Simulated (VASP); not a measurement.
# RaSi3 (Pm-3m) in VASP: further runs

Runs on RaSi3. Level: PBEsol. Tasks: single point.

Program: VASP 6.6.1. These are calculated values, not measurements. Logs are shortened: lines on timing, memory, paths and dates and some standing lists are left out, and cuts for length are marked.

## (1) The cell of the first run

The structure is cubic, space group Pm-3m (No. 221). Conventional cell: a = 4.830 Å, b = 4.830 Å, c = 4.830 Å, α = 90.00°, β = 90.00°, γ = 90.00°. Ra (site symmetry m-3m) has 12 Si at 3.42 Å within 4.5 Å. Within 4.5 Å of Si (site symmetry 4/mmm) lie 4 Ra at 3.42 Å and 8 Si at 3.42 Å.

## (2) Single point, PBEsol

Contents of INCAR:

```
ALGO = Normal
EDIFF = 1E-7
ENCUT = 520
GGA = PS
ISIF = 2
ISMEAR = 0
LASPH = True
LCHARG = False
LREAL = False
LWAVE = False
NBANDS = 19
NELM = 100
PREC = Accurate
SIGMA = 0.05
```

Contents of KPOINTS:

```
k-points
0
Gamma
  8 8 8
```

Contents of POSCAR:

```
RaSi3
1.0
    4.8303059388      0.0000000000      0.0000000000
    0.0000000000      4.8303059388      0.0000000000
    0.0000000000      0.0000000000      4.8303059388
Ra Si
1 3
Direct
    0.0000000000      0.0000000000      0.0000000000
    0.0000000000      0.5000000000      0.5000000000
    0.5000000000      0.5000000000      0.0000000000
    0.5000000000      0.0000000000      0.5000000000
```

Potentials or basis: VASP PAW PBE potentials, release 64 (Ra_sv, Si).

Started as:

```console
$ cat potpaw_PBE.64/Ra_sv/POTCAR potpaw_PBE.64/Si/POTCAR > POTCAR
$ mpirun -np 1 vasp_std > vasp.out
```

OUTCAR:

```text
EDIFF = 1E-7
   ENCUT = 520
   GGA = PS
   ISIF = 2
   ISMEAR = 0
   LASPH = True
   LREAL = False
   NELM = 100
   PREC = Accurate

 ion  position               nearest neighbor table
   1  0.000  0.000  0.000-   2 3.42   3 3.42   4 3.42   2 3.42   4 3.42   2 3.42   3 3.42   2 3.42
                             3 3.42   4 3.42   4 3.42   3 3.42
   2  0.000  0.500  0.500-   1 3.42   1 3.42   1 3.42   1 3.42
   3  0.500  0.500  0.000-   1 3.42   1 3.42   1 3.42   1 3.42
   4  0.500  0.000  0.500-   1 3.42   1 3.42   1 3.42   1 3.42

  LATTYP: Found a simple cubic cell.
 ALAT       =     4.8303059388

  Lattice vectors:

 A1 = (   4.8303059388,   0.0000000000,   0.0000000000)
 A2 = (   0.0000000000,   4.8303059388,   0.0000000000)
 A3 = (   0.0000000000,   0.0000000000,   4.8303059388)

Analysis of symmetry for initial positions (statically):
=====================================================================
 Subroutine PRICEL returns:
 Original cell was already a primitive cell.

 Routine SETGRP: Setting up the symmetry group for a
 simple cubic supercell.

 Subroutine GETGRP returns: Found 48 space group operations
 (whereof 48 operations were pure point group operations)
 out of a pool of 48 trial point group operations.

The static configuration has the point symmetry O_h .

Analysis of symmetry for dynamics (positions and initial velocities):
=====================================================================
 Subroutine PRICEL returns:
 Original cell was already a primitive cell.

 Routine SETGRP: Setting up the symmetry group for a
 simple cubic supercell.

 Subroutine GETGRP returns: Found 48 space group operations
 (whereof 48 operations were pure point group operations)
 out of a pool of 48 trial point group operations.

The dynamic configuration has the point symmetry O_h .

 Subroutine INISYM returns: Found 48 space group operations
 (whereof 48 operations are pure point group operations),
 and found     1 'primitive' translations

----------------------------------------------------------------------------------------

                                     Primitive cell

  volume of cell :     112.7000

  direct lattice vectors                    reciprocal lattice vectors
     4.830305939  0.000000000  0.000000000     0.207026224  0.000000000  0.000000000
     0.000000000  4.830305939  0.000000000     0.000000000  0.207026224  0.000000000
     0.000000000  0.000000000  4.830305939     0.000000000  0.000000000  0.207026224

  length of vectors
     4.830305939  4.830305939  4.830305939     0.207026224  0.207026224  0.207026224

  position of ions in fractional coordinates (direct lattice)
     0.000000000  0.000000000  0.000000000
     0.000000000  0.500000000  0.500000000
     0.500000000  0.500000000  0.000000000
     0.500000000  0.000000000  0.500000000

  ion indices of the primitive-cell ions
   primitive index   ion index
                 1           1
                 2           2
                 3           3
                 4           4

----------------------------------------------------------------------------------------

 KPOINTS: k-points

Automatic generation of k-mesh.
 Grid dimensions read from file:
 generate k-points for:    8    8    8

 Generating k-lattice:

  Cartesian coordinates                     Fractional coordinates (reciprocal lattice)
     0.025878278  0.000000000  0.000000000     0.125000000  0.000000000  0.000000000
     0.000000000  0.025878278  0.000000000     0.000000000  0.125000000  0.000000000
     0.000000000  0.000000000  0.025878278     0.000000000  0.000000000  0.125000000

  Length of vectors
     0.025878278  0.025878278  0.025878278

  Shift w.r.t. Gamma in fractional coordinates (k-lattice)
     0.000000000  0.000000000  0.000000000

 Subroutine IBZKPT returns following result:
 ===========================================

 Found     35 irreducible k-points:

 Following reciprocal coordinates:
            Coordinates               Weight
  0.000000  0.000000  0.000000      1.000000
  0.125000  0.000000  0.000000      6.000000
  0.250000  0.000000  0.000000      6.000000
  0.375000  0.000000  0.000000      6.000000
  0.500000  0.000000  0.000000      3.000000
  0.125000  0.125000  0.000000     12.000000
[... 16 lines left out ...]
  0.375000  0.375000  0.125000     24.000000
  0.500000  0.375000  0.125000     24.000000
 [... further k-points ...]
   k-points           NKPTS =     35   k-points in BZ     NKDIM =     35   number of bands    NBANDS=     19
   number of dos      NEDOS =    301   number of ions     NIONS =      4
   total plane-waves  NPLWV =  46656
   dimension x,y,z NGX =    36 NGY =   36 NGZ =   36
   dimension x,y,z NGXF=    72 NGYF=   72 NGZF=   72
   ions per type =               1   3
   NGX,Y,Z   is equivalent  to a cutoff of  12.39, 12.39, 12.39 a.u.
   NGXF,Y,Z  is equivalent  to a cutoff of  24.78, 24.78, 24.78 a.u.
 SYSTEM =  unknown system
   PREC   = accura    normal or accurate (medium, high low for compatibility)
   ISTART =      0    job   : 0-new  1-cont  2-samecut
   ICHARG =      2    charge: 1-file 2-atom 10-const
   ISPIN  =      1    spin polarized calculation?
   LNONCOLLINEAR =      F non collinear calculations
   LSORBIT =      F    spin-orbit coupling
   LASPH  =      T    aspherical Exc in radial PAW
   ENCUT  =  520.0 eV  38.22 Ry    6.18 a.u.   8.98  8.98  8.98*2*pi/ulx,y,z
   NELM   =    100;   NELMIN=  2; NELMDL= -5     # of ELM steps
   EDIFF  = 0.1E-06   stopping-criterion for ELM
   LREAL  =      F    real-space projection
   EDIFFG = 0.1E-05   stopping-criterion for IOM
   NSW    =      0    number of steps for IOM
   IBRION =     -1    ionic relax: 0-MD 1-quasi-New 2-CG
   NFREE  =      0    steps in history (QN), initial steepest desc. (CG)
   ISIF   =      2    stress and relaxation
   ISYM   =      2    0-nonsym 1-usesym 2-fastsym
   POTIM  = 0.5000    time-step for ionic-motion
   TEBEG  =    0.0;   TEEND  =   0.0 temperature during run
   PSTRESS=    0.0 pullay stress
   NELECT =      22.0000    total number of electrons
   NUPDOWN=      -1.0000    fix difference up-down
   EMIN   =  10.00;   EMAX   =-10.00  energy-range for DOS
[... 5 lines left out ...]
     AMIX     =   0.40;   BMIX     =  1.00
     AMIX_MAG =   1.60;   BMIX_MAG =  1.00
  volume/ion in A,a.u.               =      28.18       190.13
  Fermi-wavevector in a.u.,A,eV,Ry     =   0.949674  1.794623 12.270825  0.901880
  Thomas-Fermi vector in A             =   2.077979
   LORBIT       =      0    0 simple, 1 ext, 2 COOP (PROOUT), +10 PAW based schemes
   GGA     = PS    functional components
   LHFCALC =     F    Hartree Fock is set to
   AEXX    =    0.0000 exact exchange contribution
   IVDW    =     0    specifies the selected vdW correction
   LEPSILON=     F    determine dielectric tensor
   LRPA    =     F    only Hartree local field effects (RPA)
 non-spin polarized calculation
 Gauss-broadening in eV      SIGMA  =   0.05
  energy-cutoff  :      520.00
  volume of cell :      112.70
 maximum number of plane-waves:      3060
 NGX is ok and might be reduce to    36
   NGX = 17   NGY = 17   NGZ = 17

 number of electron      22.0000006 magnetization

 Free energy of the ion-electron system (eV)
  ---------------------------------------------------
  ext. energy  EPLUGINS =         0.00000000
  ---------------------------------------------------
  free energy    TOTEN  =       -16.38089110 eV

  energy without entropy =      -16.37939359  energy(sigma->0) =      -16.38014234

 E-fermi :   4.2675     XC(G=0):  -9.4430

 val. band max:        4.2225480352   @ k =   0.2500   0.2500   0.0000
 cond. band min:       4.2787352191   @ k =   0.5000   0.2500   0.0000
 fundamental gap:      0.0561871838
 Fermi energy:         4.2674780831

 k-point     1 :       0.0000    0.0000    0.0000
  band No.  band energies     occupation
      1     -24.3763      2.00000
      2      -6.3598      2.00000
      3      -6.3598      2.00000
      4      -6.3598      2.00000
      5      -4.6254      2.00000
      6      -0.9561      2.00000
[... 11 lines left out ...]
     18       7.6076      0.00000
     19       7.6076      0.00000

 k-point     2 :       0.1250    0.0000    0.0000
  band No.  band energies     occupation
      1     -24.3753      2.00000
      2      -6.5003      2.00000
      3      -6.3508      2.00000
      4      -6.3508      2.00000
      5      -4.4215      2.00000
      6      -1.0796      2.00000
[... 11 lines left out ...]
     18       8.0290      0.00000
     19       8.0423      0.00000

 k-point     3 :       0.2500    0.0000    0.0000
  band No.  band energies     occupation
      1     -24.3729      2.00000
      2      -6.7683      2.00000
      3      -6.3290      2.00000
      4      -6.3290      2.00000
      5      -3.9495      2.00000
      6      -1.4587      2.00000
[... 11 lines left out ...]
     18       8.0957      0.00000
     19       8.7912      0.00000

 k-point     4 :       0.3750    0.0000    0.0000
  band No.  band energies     occupation
      1     -24.3705      2.00000
      2      -6.9813      2.00000
      3      -6.3068      2.00000
      4      -6.3068      2.00000
      5      -3.3633      2.00000
      6      -2.0317      2.00000
[... 11 lines left out ...]
     18       8.7441      0.00000
     19      10.1431      0.00000

 k-point     5 :       0.5000    0.0000    0.0000
  band No.  band energies     occupation
      1     -24.3695      2.00000
      2      -7.0595      2.00000
      3      -6.2975      2.00000
      4      -6.2975      2.00000
      5      -2.8279      2.00000
      6      -2.5752      2.00000
[... 11 lines left out ...]
     18       9.4358      0.00000
     19       9.9995      0.00000

 k-point     6 :       0.1250    0.1250    0.0000
  band No.  band energies     occupation
      1     -24.3743      2.00000
      2      -6.5315      2.00000
      3      -6.4331      2.00000
      4      -6.3420      2.00000
      5      -4.2375      2.00000
      6      -1.0920      2.00000
[... 11 lines left out ...]
     18       7.9848      0.00000
     19       8.2360      0.00000

 k-point     7 :       0.2500    0.1250    0.0000
  band No.  band energies     occupation
      1     -24.3719      2.00000
      2      -6.7520      2.00000
      3      -6.4309      2.00000
      4      -6.3205      2.00000
      5      -3.7998      2.00000
      6      -1.4262      2.00000
[... 11 lines left out ...]
     18       8.4091      0.00000
     19       8.6401      0.00000

 k-point     8 :       0.3750    0.1250    0.0000
  band No.  band energies     occupation
      1     -24.3695      2.00000
      2      -6.9530      2.00000
      3      -6.4015      2.00000
      4      -6.2987      2.00000
      5      -3.2442      2.00000
      6      -1.9900      2.00000
[... 256 lines left out ...]
 k-point    20 :       0.2500    0.2500    0.1250
  band No.  band energies     occupation
      1     -24.3686      2.00000
      2      -6.7345      2.00000
      3      -6.5837      2.00000
      4      -6.3815      2.00000
      5      -3.3413      2.00000
      6      -1.3919      2.00000
[... 11 lines left out ...]
     18       8.6544      0.00000
     19       8.9123      0.00000

 k-point    21 :       0.3750    0.2500    0.1250
  band No.  band energies     occupation
      1     -24.3662      2.00000
      2      -6.8565      2.00000
      3      -6.5879      2.00000
      4      -6.3531      2.00000
      5      -2.9318      2.00000
      6      -1.8474      2.00000
[... 11 lines left out ...]
     18       9.1993      0.00000
     19       9.9499      0.00000

 k-point    22 :       0.5000    0.2500    0.1250
  band No.  band energies     occupation
      1     -24.3653      2.00000
      2      -6.9193      2.00000
      3      -6.5708      2.00000
      4      -6.3408      2.00000
      5      -2.6115      2.00000
      6      -2.2027      2.00000
[... 11 lines left out ...]
     18      10.0338      0.00000
     19      10.2129      0.00000

 k-point    23 :       0.3750    0.3750    0.1250
  band No.  band energies     occupation
      1     -24.3639      2.00000
      2      -6.8006      2.00000
      3      -6.7372      2.00000
      4      -6.3269      2.00000
      5      -2.7466      2.00000
      6      -1.7996      2.00000
[... 11 lines left out ...]
     18      10.1055      0.00000
     19      10.4265      0.00000

 k-point    24 :       0.5000    0.3750    0.1250
  band No.  band energies     occupation
      1     -24.3630      2.00000
      2      -6.8352      2.00000
      3      -6.7348      2.00000
      4      -6.3155      2.00000
      5      -2.6784      2.00000
      6      -1.8684      2.00000
[... 11 lines left out ...]
     18      10.0682      0.00000
     19      10.4750      0.00000

 [... further k-points ...]
[... 5 lines left out ...]
  --------------------------------------------------------------------------------------
  -------------------------------------------------------------------------------------
  Total       -4.6526819     -4.6526819     -4.6526819      0.0000000     -0.0000000      0.0000000
  in kB      -66.1439356    -66.1439356    -66.1439356      0.0000000     -0.0000000      0.0000000
  external PRESSURE =     -66.1439356 kB  Pullay stress =       0.0000000 kB

 VOLUME and BASIS-vectors are now :
 -----------------------------------------------------------------------------
  energy-cutoff  :      520.00
  volume of cell :      112.70
      direct lattice vectors                 reciprocal lattice vectors
     4.830305939  0.000000000  0.000000000     0.207026224  0.000000000  0.000000000
     0.000000000  4.830305939  0.000000000     0.000000000  0.207026224  0.000000000
     0.000000000  0.000000000  4.830305939     0.000000000  0.000000000  0.207026224

 POSITION                                       TOTAL-FORCE (eV/Angst)
 -----------------------------------------------------------------------------------
      0.00000      0.00000      0.00000         0.000000      0.000000      0.000000
      0.00000      2.41515      2.41515         0.000000      0.000000      0.000000
      2.41515      2.41515      0.00000         0.000000      0.000000      0.000000
      2.41515      0.00000      2.41515         0.000000      0.000000      0.000000
 -----------------------------------------------------------------------------------
    total drift:                               -0.000000      0.000000      0.000000

  FREE ENERGIE OF THE ION-ELECTRON SYSTEM (eV)
  ---------------------------------------------------
  free  energy   TOTEN  =       -16.3808911026 eV

  energy  without entropy=      -16.3793935855  energy(sigma->0) =      -16.38014234
```

It took 36 s on 1 thread of Intel Xeon Platinum 8559C (Emerald Rapids), shared host; peak memory 0.25 GiB.

What came out:

* Free energy: -16.3809 eV
* Pressure: -6.6 GPa
* Band gap on the k mesh: zero (bands 11 and 12 overlap by 1.34 eV)

Caveat: the cell stands under tension; the PAW data sets were made with another functional, which shifts forces and pressure a little; spin-orbit coupling is left out, which moves the levels of the heavy elements.

## (3) Single point, PBEsol (24.30 Å³/atom)

This run uses another cell than the first one, of 24.30 Å³/atom.

Contents of INCAR:

```
ALGO = Normal ; EDIFF = 1E-7
ENCUT = 520 ; GGA = PS
ISIF = 2 ; ISMEAR = 0
LASPH = T ; LCHARG = F
LREAL = F ; LWAVE = F
NBANDS = 19 ; NELM = 100
PREC = Accurate ; SIGMA = 0.05
```

KPOINTS is that of step 2.

Contents of POSCAR:

```
RaSi3
1.0
    4.5981188516      0.0000000000      0.0000000000
    0.0000000000      4.5981188516      0.0000000000
    0.0000000000      0.0000000000      4.5981188516
Ra Si
1 3
Direct
    0.0000000000      0.0000000000      0.0000000000
    0.0000000000      0.5000000000      0.5000000000
    0.5000000000      0.5000000000      0.0000000000
    0.5000000000      0.0000000000      0.5000000000
```

Potentials or basis: VASP PAW PBE potentials, release 64 (Ra_sv, Si).

Started as:

```console
$ cat potpaw_PBE.64/Ra_sv/POTCAR potpaw_PBE.64/Si/POTCAR > POTCAR
$ mpirun -np 1 vasp_std > vasp.out
```

OUTCAR:

```text
EDIFF = 1E-7
   ENCUT = 520
   GGA = PS
   ISIF = 2
   ISMEAR = 0
   LASPH = T
   LREAL = F
   NELM = 100
   PREC = Accurate

 ion  position               nearest neighbor table
   1  0.000  0.000  0.000-   2 3.25   3 3.25   4 3.25   2 3.25   4 3.25   2 3.25   3 3.25   2 3.25
                             3 3.25   4 3.25   4 3.25   3 3.25
   2  0.000  0.500  0.500-   1 3.25   1 3.25   1 3.25   1 3.25
   3  0.500  0.500  0.000-   1 3.25   1 3.25   1 3.25   1 3.25
[... 723 lines left out ...]
     19      12.2560      0.00000

 [... further k-points ...]
[... 5 lines left out ...]
  --------------------------------------------------------------------------------------
  -------------------------------------------------------------------------------------
  Total       -1.0163962     -1.0163962     -1.0163962      0.0000000      0.0000000     -0.0000000
  in kB      -16.7507028    -16.7507028    -16.7507028      0.0000000      0.0000000     -0.0000000
  external PRESSURE =     -16.7507028 kB  Pullay stress =       0.0000000 kB

 VOLUME and BASIS-vectors are now :
 -----------------------------------------------------------------------------
  energy-cutoff  :      520.00
  volume of cell :       97.22
      direct lattice vectors                 reciprocal lattice vectors
     4.598118852  0.000000000  0.000000000     0.217480242  0.000000000  0.000000000
     0.000000000  4.598118852  0.000000000     0.000000000  0.217480242  0.000000000
     0.000000000  0.000000000  4.598118852     0.000000000  0.000000000  0.217480242

 POSITION                                       TOTAL-FORCE (eV/Angst)
 -----------------------------------------------------------------------------------
      0.00000      0.00000      0.00000         0.000000      0.000000      0.000000
      0.00000      2.29906      2.29906         0.000000      0.000000      0.000000
      2.29906      2.29906      0.00000         0.000000      0.000000      0.000000
      2.29906      0.00000      2.29906         0.000000      0.000000      0.000000
 -----------------------------------------------------------------------------------
    total drift:                               -0.000000     -0.000000      0.000000

  FREE ENERGIE OF THE ION-ELECTRON SYSTEM (eV)
  ---------------------------------------------------
  free  energy   TOTEN  =       -16.8153774412 eV

  energy  without entropy=      -16.8145493567  energy(sigma->0) =      -16.81496340
```

Run time: 33 s. Hardware: 1 thread of Intel Xeon Platinum 8559C (Emerald Rapids), shared host; peak memory 0.25 GiB.

What came out:

```
Free energy            : -16.8154 eV
Pressure               : -1.7 GPa
Band gap on the k mesh : zero (bands 11 and 12 overlap by 1.53 eV)
```

Caveat: the PAW data sets were made with another functional, which shifts forces and pressure a little; spin-orbit coupling is left out, which moves the levels of the heavy elements.

The gap in the log of VASP goes by the Fermi energy; the results here count the filled bands.